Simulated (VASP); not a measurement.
# HfC in VASP: a series of runs

The runs below take HfC through single point, with r2SCAN, PBE.

Everything below comes from runs of VASP 6.6.1. Logs are shortened: lines on timing, memory, paths and dates and some standing lists are left out, and cuts for length are marked.

## (1) The cell of the first run

It takes space group F-43m (No. 216, cubic). Conventional cell: a = 5.044 Å, b = 5.044 Å, c = 5.044 Å, α = 90.00°, β = 90.00°, γ = 90.00°. Hf (site symmetry -43m) has 4 C at 2.18 Å within 2.9 Å. C (site symmetry -43m) has 4 Hf at 2.18 Å within 2.9 Å.

## (2) Single point, r2SCAN

The input, POSCAR:

```
HfC
1.0
    0.0000000000      2.5221072291      2.5221072291
    2.5221072291      0.0000000000      2.5221072291
    2.5221072291      2.5221072291      0.0000000000
Hf C
1 1
Direct
    0.0000000000      0.0000000000      0.0000000000
    0.2500000000      0.2500000000      0.2500000000
```

The input, INCAR.step1:

```
PREC = Accurate
ENCUT = 520
ISMEAR = 0
SIGMA = 0.05
LREAL = False
LASPH = True
NELM = 80
NBANDS = 14
GGA = PE
ALGO = Normal
EDIFF = 1E-4
LWAVE = True
LCHARG = False
```

The input, INCAR.step2:

```
PREC = Accurate
ENCUT = 520
EDIFF = 1E-6
ISMEAR = 0
SIGMA = 0.05
LREAL = False
LASPH = True
NELM = 80
ALGO = Normal
ISIF = 2
LWAVE = False
LCHARG = True
METAGGA = R2SCAN
LMIXTAU = True
LELF = True
LVHAR = True
NBANDS = 14
ISTART = 1
```

The input, KPOINTS:

```
regular mesh
0
Gamma
  12 12 12
```

Potentials or basis: VASP PAW PBE potentials, release 64 (Hf_pv, C).

Launch:

```console
cat potpaw_PBE.64/Hf_pv/POTCAR potpaw_PBE.64/C/POTCAR > POTCAR
cp INCAR.step1 INCAR
mpirun -np 1 vasp_std > vasp.out
cp INCAR.step2 INCAR
mpirun -np 1 vasp_std > vasp.out
```

OUTCAR:

```text
PREC = Accurate
   ENCUT = 520
   EDIFF = 1E-6
   ISMEAR = 0
   LREAL = False
   LASPH = True
   NELM = 80
   ISIF = 2
   METAGGA = R2SCAN
   ISTART = 1

 ion  position               nearest neighbor table
   1  0.000  0.000  0.000-   2 2.18   2 2.18   2 2.18   2 2.18
   2  0.250  0.250  0.250-   1 2.18   1 2.18   1 2.18   1 2.18

  LATTYP: Found a face centered cubic cell.
 ALAT       =     5.0442144582

  Lattice vectors:

 A1 = (   0.0000000000,   2.5221072291,   2.5221072291)
 A2 = (   2.5221072291,   0.0000000000,   2.5221072291)
 A3 = (   2.5221072291,   2.5221072291,   0.0000000000)

Analysis of symmetry for initial positions (statically):
=====================================================================
 Subroutine PRICEL returns:
 Original cell was already a primitive cell.

 Routine SETGRP: Setting up the symmetry group for a
 face centered cubic supercell.

 Subroutine GETGRP returns: Found 24 space group operations
 (whereof 24 operations were pure point group operations)
 out of a pool of 48 trial point group operations.

The static configuration has the point symmetry T_d .

Analysis of symmetry for dynamics (positions and initial velocities):
=====================================================================
 Subroutine PRICEL returns:
 Original cell was already a primitive cell.

 Routine SETGRP: Setting up the symmetry group for a
 face centered cubic supercell.

 Subroutine GETGRP returns: Found 24 space group operations
 (whereof 24 operations were pure point group operations)
 out of a pool of 48 trial point group operations.

The dynamic configuration has the point symmetry T_d .

 Subroutine INISYM returns: Found 24 space group operations
 (whereof 24 operations are pure point group operations),
 and found     1 'primitive' translations

----------------------------------------------------------------------------------------

                                     Primitive cell

  volume of cell :      32.0864

  direct lattice vectors                    reciprocal lattice vectors
     0.000000000  2.522107229  2.522107229    -0.198246924  0.198246924  0.198246924
     2.522107229  0.000000000  2.522107229     0.198246924 -0.198246924  0.198246924
     2.522107229  2.522107229  0.000000000     0.198246924  0.198246924 -0.198246924

  length of vectors
     3.566798249  3.566798249  3.566798249     0.343373745  0.343373745  0.343373745

  position of ions in fractional coordinates (direct lattice)
     0.000000000  0.000000000  0.000000000
     0.250000000  0.250000000  0.250000000

  ion indices of the primitive-cell ions
   primitive index   ion index
                 1           1
                 2           2

----------------------------------------------------------------------------------------

 KPOINTS: regular mesh

Automatic generation of k-mesh.
 Grid dimensions read from file:
 generate k-points for:   12   12   12

 Generating k-lattice:

  Cartesian coordinates                     Fractional coordinates (reciprocal lattice)
    -0.016520577  0.016520577  0.016520577     0.083333333  0.000000000  0.000000000
     0.016520577 -0.016520577  0.016520577     0.000000000  0.083333333  0.000000000
     0.016520577  0.016520577 -0.016520577     0.000000000  0.000000000  0.083333333

  Length of vectors
     0.028614479  0.028614479  0.028614479

  Shift w.r.t. Gamma in fractional coordinates (k-lattice)
     0.000000000  0.000000000  0.000000000

 Subroutine IBZKPT returns following result:
 ===========================================

 Found     72 irreducible k-points:

 Following reciprocal coordinates:
            Coordinates               Weight
  0.000000  0.000000  0.000000      1.000000
  0.083333  0.000000  0.000000      8.000000
  0.166667  0.000000  0.000000      8.000000
  0.250000  0.000000  0.000000      8.000000
  0.333333  0.000000  0.000000      8.000000
  0.416667  0.000000  0.000000      8.000000
[... 16 lines left out ...]
  0.500000  0.166667  0.000000     24.000000
 -0.416667  0.166667  0.000000     24.000000
 [... further k-points ...]
   k-points           NKPTS =     72   k-points in BZ     NKDIM =     72   number of bands    NBANDS=     14
   number of dos      NEDOS =    301   number of ions     NIONS =      2
   total plane-waves  NPLWV =  21952
   dimension x,y,z NGX =    28 NGY =   28 NGZ =   28
   dimension x,y,z NGXF=    56 NGYF=   56 NGZF=   56
   ions per type =               1   1
   NGX,Y,Z   is equivalent  to a cutoff of  13.05, 13.05, 13.05 a.u.
   NGXF,Y,Z  is equivalent  to a cutoff of  26.10, 26.10, 26.10 a.u.
 SYSTEM =  unknown system
   PREC   = accura    normal or accurate (medium, high low for compatibility)
   ISTART =      1    job   : 0-new  1-cont  2-samecut
   ICHARG =      0    charge: 1-file 2-atom 10-const
   ISPIN  =      1    spin polarized calculation?
   LNONCOLLINEAR =      F non collinear calculations
   LSORBIT =      F    spin-orbit coupling
   LASPH  =      T    aspherical Exc in radial PAW
   ENCUT  =  520.0 eV  38.22 Ry    6.18 a.u.   6.63  6.63  6.63*2*pi/ulx,y,z
   NELM   =     80;   NELMIN=  2; NELMDL=  0     # of ELM steps
   EDIFF  = 0.1E-05   stopping-criterion for ELM
   LREAL  =      F    real-space projection
   EDIFFG = 0.1E-04   stopping-criterion for IOM
   NSW    =      0    number of steps for IOM
   IBRION =     -1    ionic relax: 0-MD 1-quasi-New 2-CG
   NFREE  =      0    steps in history (QN), initial steepest desc. (CG)
   ISIF   =      2    stress and relaxation
   ISYM   =      2    0-nonsym 1-usesym 2-fastsym
   POTIM  = 0.5000    time-step for ionic-motion
   TEBEG  =    0.0;   TEEND  =   0.0 temperature during run
   PSTRESS=    0.0 pullay stress
   NELECT =      14.0000    total number of electrons
   NUPDOWN=      -1.0000    fix difference up-down
   EMIN   =  10.00;   EMAX   =-10.00  energy-range for DOS
   EFERMI =   0.00;   METHOD = LEGACY
   ISMEAR =     0;   SIGMA  =   0.05  broadening in eV -4-tet -1-fermi 0-gaus
   EFERMI_NEDOS =   21; number of points for ismear=-14 and -15
   IALGO  =     38    algorithm
   IMIX   =      4    mixing-type and parameters
     AMIX     =   0.40;   BMIX     =  1.00
     AMIX_MAG =   1.60;   BMIX_MAG =  1.00
  volume/ion in A,a.u.               =      16.04       108.26
  Fermi-wavevector in a.u.,A,eV,Ry     =   1.241683  2.346440 20.977135  1.541776
  Thomas-Fermi vector in A             =   2.376070
   LORBIT       =      0    0 simple, 1 ext, 2 COOP (PROOUT), +10 PAW based schemes
   METAGGA = R2SCAN    functional components
   LHFCALC =     F    Hartree Fock is set to
   AEXX    =    0.0000 exact exchange contribution
   IVDW    =     0    specifies the selected vdW correction
   LEPSILON=     F    determine dielectric tensor
   LRPA    =     F    only Hartree local field effects (RPA)
 non-spin polarized calculation
 Gauss-broadening in eV      SIGMA  =   0.05
  energy-cutoff  :      520.00
  volume of cell :       32.09
 maximum number of plane-waves:       886
   NGX = 13   NGY = 13   NGZ = 13

 number of electron      14.0000000 magnetization

 Free energy of the ion-electron system (eV)
  ---------------------------------------------------
  ext. energy  EPLUGINS =         0.00000000
  ---------------------------------------------------
  free energy    TOTEN  =       -56.05572730 eV

  energy without entropy =      -56.05572730  energy(sigma->0) =      -56.05572730

 E-fermi :   3.6940     XC(G=0): -11.4323

 val. band max:        3.4752960979   @ k =  -0.2500   0.5000   0.2500
 cond. band min:       4.0711432994   @ k =  -0.2500   0.5000   0.2500
 fundamental gap:      0.5958472015
 Fermi energy:         3.6939806484

 k-point     1 :       0.0000    0.0000    0.0000
  band No.  band energies     occupation
      1     -27.1963      2.00000
      2     -27.1963      2.00000
      3     -27.1963      2.00000
      4      -7.7067      2.00000
      5       1.1715      2.00000
      6       1.1715      2.00000
      7       1.1715      2.00000
      8       7.2505      0.00000
      9       7.4603      0.00000
     10       7.4603      0.00000
     11      13.2012      0.00000
     12      13.2012      0.00000
     13      13.2012      0.00000
     14      16.2843      0.00000

 k-point     2 :       0.0833    0.0000    0.0000
  band No.  band energies     occupation
      1     -27.2191      2.00000
      2     -27.1996      2.00000
      3     -27.1995      2.00000
      4      -7.5967      2.00000
      5       1.0110      2.00000
      6       1.2309      2.00000
      7       1.2309      2.00000
      8       7.3607      0.00000
      9       7.3607      0.00000
     10       7.6021      0.00000
     11      12.9841      0.00000
     12      13.3671      0.00000
     13      13.3672      0.00000
     14      16.2842      0.00000

 k-point     3 :       0.1667    0.0000    0.0000
  band No.  band energies     occupation
      1     -27.2809      2.00000
      2     -27.2085      2.00000
      3     -27.2084      2.00000
      4      -7.2944      2.00000
      5       0.6735      2.00000
      6       1.3850      2.00000
      7       1.3850      2.00000
      8       7.1828      0.00000
      9       7.1828      0.00000
     10       8.4235      0.00000
     11      12.5462      0.00000
     12      13.5925      0.00000
     13      13.5925      0.00000
     14      15.5825      0.00000
[... 324 lines left out ...]
 k-point    23 :       0.5000    0.1667    0.0000
  band No.  band energies     occupation
      1     -27.4951      2.00000
      2     -27.2923      2.00000
      3     -27.2628      2.00000
      4      -5.9162      2.00000
      5       0.4735      2.00000
      6       1.6452      2.00000
      7       2.1592      2.00000
      8       6.3649      0.00000
      9       8.0562      0.00000
     10       8.2991      0.00000
     11      11.0072      0.00000
     12      12.0708      0.00000
     13      12.3133      0.00000
     14      16.2788      0.00000

 k-point    24 :      -0.4167    0.1667    0.0000
  band No.  band energies     occupation
      1     -27.4980      2.00000
      2     -27.3026      2.00000
      3     -27.2565      2.00000
      4      -5.8914      2.00000
      5       0.6791      2.00000
      6       1.4698      2.00000
      7       2.1306      2.00000
      8       6.5338      0.00000
      9       7.6389      0.00000
     10       8.4266      0.00000
     11      11.4465      0.00000
     12      11.6398      0.00000
     13      12.2859      0.00000
     14      16.3304      0.00000

 [... further k-points ...]

------------------------ aborting loop because EDIFF is reached ----------------------------------------

  FORCE on cell =-STRESS in cart. coord.  units (eV):
  Direction    XX          YY          ZZ          XY          YZ          ZX
  --------------------------------------------------------------------------------------
  -------------------------------------------------------------------------------------
  Total       -0.4550206     -0.4550206     -0.4550206      0.0000000     -0.0000000      0.0000000
  in kB      -22.7206646    -22.7206646    -22.7206646      0.0000000     -0.0000000      0.0000000
  external PRESSURE =     -22.7206646 kB  Pullay stress =       0.0000000 kB

 VOLUME and BASIS-vectors are now :
 -----------------------------------------------------------------------------
  energy-cutoff  :      520.00
  volume of cell :       32.09
      direct lattice vectors                 reciprocal lattice vectors
     0.000000000  2.522107229  2.522107229    -0.198246924  0.198246924  0.198246924
     2.522107229  0.000000000  2.522107229     0.198246924 -0.198246924  0.198246924
     2.522107229  2.522107229  0.000000000     0.198246924  0.198246924 -0.198246924

 POSITION                                       TOTAL-FORCE (eV/Angst)
 -----------------------------------------------------------------------------------
      0.00000      0.00000      0.00000        -0.000000     -0.000000     -0.000000
      1.26105      1.26105      1.26105         0.000000      0.000000      0.000000
 -----------------------------------------------------------------------------------
    total drift:                                0.000000      0.000000      0.000000

  FREE ENERGIE OF THE ION-ELECTRON SYSTEM (eV)
  ---------------------------------------------------
  free  energy   TOTEN  =       -56.0557272959 eV

  energy  without entropy=      -56.0557272959  energy(sigma->0) =      -56.05572730
```

Run time: 51 s. Hardware: 1 thread of Intel Xeon 6975P-C (Granite Rapids), shared host; peak memory 0.18 GiB.

Results:

- Free energy: -56.0557 eV
- Pressure: -2.3 GPa
- Band gap on the k mesh: 0.60 eV

Caveat: the PAW data sets were made with another functional, which shifts forces and pressure a little; spin-orbit coupling is left out, which moves the levels of the heavy elements.

(Continued in part 2 of 2.)
